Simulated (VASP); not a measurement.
# Mg8HO8 (a cell with a defect) in VASP: relaxation of the atoms with PBEsol

Aim: the relaxation of the atoms of Mg8HO8 (a cell with a defect) with PBEsol.

Program: VASP 6.6.1. These are calculated values, not measurements. Logs are shortened: lines on timing, memory, paths and dates and some standing lists are left out, and cuts for length are marked.

## 1. The cell of the first run

The cell holds a defect, 17 atoms: a = 5.633 Å, b = 5.633 Å, c = 5.633 Å, α = 60.00°, β = 60.00°, γ = 60.00°.

## 2. Relaxation of the atoms, PBEsol

INCAR

```
SYSTEM = Mg8HO8
PREC = Accurate
ENCUT = 520
EDIFF = 1E-7
ISMEAR = -1
SIGMA = 0.02
LREAL = Auto
LASPH = .True.
NELM = 60
ALGO = Normal
ISIF = 2
LWAVE = .False.
LCHARG = .False.
GGA = PS
IBRION = 2
NSW = 45
EDIFFG = -0.08
NELECT = 64.0
```

KPOINTS

```
regular mesh
0
Gamma
  2 2 2
  0 0 0
```

POSCAR

```
Mg8HO8
1.0
    0.0000000000      3.9830000000      3.9830000000
    3.9830000000      0.0000000000      3.9830000000
    3.9830000000      3.9830000000      0.0000000000
Mg O H
8 8 1
Direct
    0.0000000000      0.0000000000      0.0000000000
    0.0000000000      0.0000000000      0.5000000000
    0.0000000000      0.5000000000      0.0000000000
    0.0000000000      0.5000000000      0.5000000000
    0.5000000000      0.0000000000      0.0000000000
    0.5000000000      0.0000000000      0.5000000000
    0.5000000000      0.5000000000      0.0000000000
    0.5000000000      0.5000000000      0.5000000000
    0.2500000000      0.2500000000      0.2500000000
    0.2500000000      0.2500000000      0.7500000000
    0.2500000000      0.7500000000      0.2500000000
    0.2500000000      0.7500000000      0.7500000000
    0.7500000000      0.2500000000      0.2500000000
    0.7500000000      0.2500000000      0.7500000000
    0.7500000000      0.7500000000      0.2500000000
    0.7500000000      0.7500000000      0.7500000000
    0.8832787000      0.8670402000      0.3753380000
```

Potentials or basis: VASP PAW PBE potentials, release 64 (Mg, O, H).

Command:

```console
$ cat potpaw_PBE.64/Mg/POTCAR potpaw_PBE.64/O/POTCAR potpaw_PBE.64/H/POTCAR > POTCAR
$ mpirun -np 1 vasp_std > vasp.out
```

OUTCAR:

```text
SYSTEM = Mg8HO8
   PREC = Accurate
   ENCUT = 520
   EDIFF = 1E-7
   ISMEAR = -1
   LREAL = Auto
   LASPH = .True.
   NELM = 60
   ISIF = 2
   GGA = PS
   IBRION = 2
   NSW = 45
   EDIFFG = -0.08
   NELECT = 64.0

 ion  position               nearest neighbor table
   1  0.000  0.000  0.000-  17 1.73  11 1.99  12 1.99  13 1.99  14 1.99  15 1.99  10 1.99   3 2.82
                             5 2.82   2 2.82   2 2.82   4 2.82   6 2.82   3 2.82   4 2.82   7 2.82
   2  0.000  0.000  0.500-  17 1.72  11 1.99  12 1.99  13 1.99  14 1.99  16 1.99   9 1.99   4 2.82
                             6 2.82   1 2.82   1 2.82   3 2.82   5 2.82   3 2.82   4 2.82   8 2.82
   3  0.000  0.500  0.000-   9 1.99  10 1.99  12 1.99  13 1.99  15 1.99  16 1.99   1 2.82   4 2.82
                             7 2.82   2 2.82   4 2.82   8 2.82   1 2.82   2 2.82   5 2.82   5 2.82
   4  0.000  0.500  0.500-  17 1.69  10 1.99  11 1.99  14 1.99  15 1.99  16 1.99   9 1.99   3 2.82
                             8 2.82   2 2.82   1 2.82   3 2.82   7 2.82   1 2.82   2 2.82   6 2.82
   5  0.500  0.000  0.000-   9 1.99  10 1.99  11 1.99  14 1.99  15 1.99  16 1.99   1 2.82   6 2.82
                             7 2.82   2 2.82   6 2.82   8 2.82   3 2.82   7 2.82   8 2.82   1 2.82
   6  0.500  0.000  0.500-  17 1.76  10 1.99  12 1.99  13 1.99  15 1.99  16 1.99   9 1.99   5 2.82
                             8 2.82   2 2.82   1 2.82   5 2.82   7 2.82   4 2.82   7 2.82   8 2.82
   7  0.500  0.500  0.000-   9 1.99  11 1.99  12 1.99  13 1.99  14 1.99  16 1.99   3 2.82   5 2.82
                             8 2.82   4 2.82   6 2.82   8 2.82   1 2.82   5 2.82   6 2.82   1 2.82
   8  0.500  0.500  0.500-  10 1.99  11 1.99  12 1.99  13 1.99  14 1.99  15 1.99   4 2.82   6 2.82
                             7 2.82   3 2.82   5 2.82   7 2.82   2 2.82   5 2.82   6 2.82   2 2.82
   9  0.250  0.250  0.250-   2 1.99   3 1.99   4 1.99   5 1.99   6 1.99   7 1.99
  10  0.250  0.250  0.750-   1 1.99   3 1.99   4 1.99   5 1.99   6 1.99   8 1.99
  11  0.250  0.750  0.250-   1 1.99   2 1.99   4 1.99   5 1.99   7 1.99   8 1.99
  12  0.250  0.750  0.750-   1 1.99   2 1.99   3 1.99   6 1.99   7 1.99   8 1.99
  13  0.750  0.250  0.250-   1 1.99   2 1.99   3 1.99   6 1.99   7 1.99   8 1.99
  14  0.750  0.250  0.750-   1 1.99   2 1.99   4 1.99   5 1.99   7 1.99   8 1.99
  15  0.750  0.750  0.250-   1 1.99   3 1.99   4 1.99   5 1.99   6 1.99   8 1.99
  16  0.750  0.750  0.750-   2 1.99   3 1.99   4 1.99   5 1.99   6 1.99   7 1.99
  17  0.883  0.867  0.375-   4 1.69   2 1.72   1 1.73   6 1.76

  LATTYP: Found a face centered cubic cell.
 ALAT       =     7.9660000000

  Lattice vectors:

 A1 = (   0.0000000000,   3.9830000000,   3.9830000000)
 A2 = (   3.9830000000,   0.0000000000,   3.9830000000)
 A3 = (   3.9830000000,   3.9830000000,   0.0000000000)

Analysis of symmetry for initial positions (statically):
=====================================================================
 Subroutine PRICEL returns:
 Original cell was already a primitive cell.

 Routine SETGRP: Setting up the symmetry group for a
 face centered cubic supercell.

 Subroutine GETGRP returns: Found  1 space group operations
 (whereof  1 operations were pure point group operations)
 out of a pool of 48 trial point group operations.

The static configuration has the point symmetry C_1 .

Analysis of symmetry for dynamics (positions and initial velocities):
[... 144 lines left out ...]
     AMIX_MAG =   1.60;   BMIX_MAG =  1.00
  volume/ion in A,a.u.               =       7.43        50.17
  Fermi-wavevector in a.u.,A,eV,Ry     =   1.304912  2.465926 23.167933  1.702795
  Thomas-Fermi vector in A             =   2.435816
   LORBIT       =      0    0 simple, 1 ext, 2 COOP (PROOUT), +10 PAW based schemes
   GGA     = PS    functional components
   LHFCALC =     F    Hartree Fock is set to
   AEXX    =    0.0000 exact exchange contribution
   IVDW    =     0    specifies the selected vdW correction
   LEPSILON=     F    determine dielectric tensor
   LRPA    =     F    only Hartree local field effects (RPA)
 conjugate gradient relaxation of ions
 non-spin polarized calculation
  energy-cutoff  :      520.00
  volume of cell :      126.37
 maximum number of plane-waves:      3479
 NGX is ok and might be reduce to    42

--------------------------------------- Ionic step        1  -------------------------------------------

 number of electron      64.0000061 magnetization

 Free energy of the ion-electron system (eV)
  ---------------------------------------------------
  ext. energy  EPLUGINS =         0.00000000
  ---------------------------------------------------
  free energy    TOTEN  =      -103.62617687 eV

  energy without entropy =     -103.62617687  energy(sigma->0) =     -103.62617687

------------------------ aborting loop because EDIFF is reached ----------------------------------------

  FORCE on cell =-STRESS in cart. coord.  units (eV):
  Direction    XX          YY          ZZ          XY          YZ          ZX
  --------------------------------------------------------------------------------------
  -------------------------------------------------------------------------------------
  Total       23.8408714     23.8386466     23.8488355      0.0111785     -0.5554306      0.6281313
  in kB      302.2538163    302.2256100    302.3547842      0.1417202     -7.0417317      7.9634286
  external PRESSURE =     302.2780702 kB  Pullay stress =       0.0000000 kB
[... 134 lines left out ...]
  FREE ENERGIE OF THE ION-ELECTRON SYSTEM (eV)
  ---------------------------------------------------
  free  energy   TOTEN  =      -104.3346426361 eV

  energy  without entropy=     -104.3346426361  energy(sigma->0) =     -104.33464264

[... ionic steps 4 to 38 ...]

--------------------------------------- Ionic step       39  -------------------------------------------

 number of electron      64.0000002 magnetization

------------------------ aborting loop because EDIFF is reached ----------------------------------------
[... 97 lines left out ...]
--------------------------------------- Ionic step       41  -------------------------------------------

 number of electron      64.0000001 magnetization

 Free energy of the ion-electron system (eV)
  ---------------------------------------------------
  ext. energy  EPLUGINS =         0.00000000
  ---------------------------------------------------
  free energy    TOTEN  =      -105.30653461 eV

  energy without entropy =     -105.30653461  energy(sigma->0) =     -105.30653461

 E-fermi :   5.1481     XC(G=0): -12.1322

 val. band max:        4.5846899627   @ k =   0.0000   0.0000   0.0000
 cond. band min:       9.8820201095   @ k =   0.0000   0.0000   0.0000
 fundamental gap:      5.2973301468
 Fermi energy:         5.1481434239

 k-point     1 :       0.0000    0.0000    0.0000
  band No.  band energies     occupation
      1     -15.8245      2.00000
      2     -13.0893      2.00000
      3     -11.7974      2.00000
      4     -11.6049      2.00000
      5     -11.5822      2.00000
      6     -11.5699      2.00000
[... 385 lines left out ...]
  FREE ENERGIE OF THE ION-ELECTRON SYSTEM (eV)
  ---------------------------------------------------
  free  energy   TOTEN  =      -105.3065346101 eV

  energy  without entropy=     -105.3065346101  energy(sigma->0) =     -105.30653461

 reached required accuracy - stopping structural energy minimisation
```

OSZICAR:

```text
N       E                     dE             d eps       ncg     rms          rms(c)
DAV:   1     0.352237219926E+03    0.35224E+03   -0.33655E+04   672   0.147E+03
DAV:   2    -0.925228469418E+02   -0.44476E+03   -0.43317E+03   835   0.313E+02
DAV:   3    -0.113650539037E+03   -0.21128E+02   -0.21024E+02   796   0.731E+01
[... 421 lines left out ...]
DAV:   2    -0.105306564551E+03   -0.15623E-03   -0.21485E-03   790   0.246E-01    0.331E-02
DAV:   3    -0.105306541636E+03    0.22915E-04   -0.31872E-05   784   0.393E-02    0.194E-02
DAV:   4    -0.105306534467E+03    0.71692E-05   -0.30884E-05   751   0.345E-02    0.514E-03
DAV:   5    -0.105306534596E+03   -0.12928E-06   -0.49399E-06   751   0.141E-02    0.266E-03
DAV:   6    -0.105306534610E+03   -0.13864E-07   -0.93873E-07   760   0.608E-03
  41 F= -.10530653E+03 E0= -.10530653E+03  d E =-.611305E-03
```

It took 42 min on 1 thread of Intel Xeon Platinum 8375C at 2.90GHz (Ice Lake), shared host; peak memory 0.28 GiB.

Results:

| Quantity | Value |
| --- | --- |
| Free energy | -105.3065 eV |
| Energy gained by relaxing | 98.8 meV/atom |
| Ionic steps | 41 |
| Largest force after relaxing | 0.080 eV/Å |

Forces in eV/Å, atoms in the order of the input:
```
Mg  -0.027 -0.001  0.013
Mg  -0.009  0.023  0.001
Mg   0.005  0.001 -0.011
Mg   0.008  0.000  0.020
Mg   0.008 -0.006  0.009
Mg   0.003  0.005 -0.020
Mg   0.008 -0.002 -0.001
Mg   0.002 -0.010  0.003
O   -0.013 -0.008  0.010
O    0.010  0.016  0.013
O    0.040 -0.036 -0.059
O   -0.010  0.013  0.009
O   -0.015  0.015 -0.008
O    0.015 -0.017 -0.012
O   -0.020  0.004 -0.012
O    0.005  0.029 -0.020
H   -0.012 -0.028  0.065
```

The path:
```
step  energy change (eV)  largest force (eV/Å)  pressure (GPa)
   1              0.0000                3.4736           30.23
   3             -0.7085                0.8010           30.13
   5             -0.7737                0.1620           30.05
   7             -0.7855                0.4494           30.00
   9             -0.8083                1.8598           30.52
  11             -0.8101                1.4967           30.24
  13             -0.8113                1.5230           30.25
  15             -0.8163                1.6278           30.32
  17             -0.8353                2.0096           30.66
  19             -0.8573                2.3425           31.64
  21             -0.8904                2.2021           32.12
  23             -1.0825                1.6344           32.36
  25             -1.2543                2.0560           32.89
  27             -1.4224                1.7920           31.64
  29             -1.4743                1.4117           31.81
  31             -1.4968                2.4376           33.26
  33             -1.6280                0.4461           32.22
  35             -1.6717                0.3767           32.40
  37             -1.6771                0.1430           32.26
  39             -1.6794                0.0943           32.32
  41             -1.6804                0.0796           32.32
```

Final structure:
```
Mg O H
1.0
     0.00000    3.98300    3.98300
     3.98300    0.00000    3.98300
     3.98300    3.98300    0.00000
Mg O H
8 8 1
Direct
  0.98651 0.01707 0.97983
  0.98670 0.01811 0.51684
  0.99577 0.50187 0.00085
  0.98695 0.47628 0.51798
  0.49248 0.00619 0.00044
  0.49646 0.00163 0.50065
  0.49233 0.50064 0.00013
  0.49216 0.50043 0.50703
  0.24382 0.25114 0.25354
  0.24362 0.25088 0.75127
  0.23243 0.75569 0.25597
  0.24337 0.75434 0.75114
  0.74734 0.24989 0.25141
  0.73096 0.25561 0.75693
  0.74803 0.75162 0.25199
  0.74872 0.75206 0.74686
  0.01563 0.82357 0.33249
```

Caveat: the k points lie up to 0.68 Å⁻¹ apart; the cell carries a net charge on a neutralising background, which shifts energy and pressure; the cell is charged against a uniform background, so pressure and absolute levels hang on convention; the PAW data sets were made with another functional, which shifts forces and pressure a little; the relaxation stopped at a loose force limit of 0.08 eV/Å, so its end isn't a converged minimum.
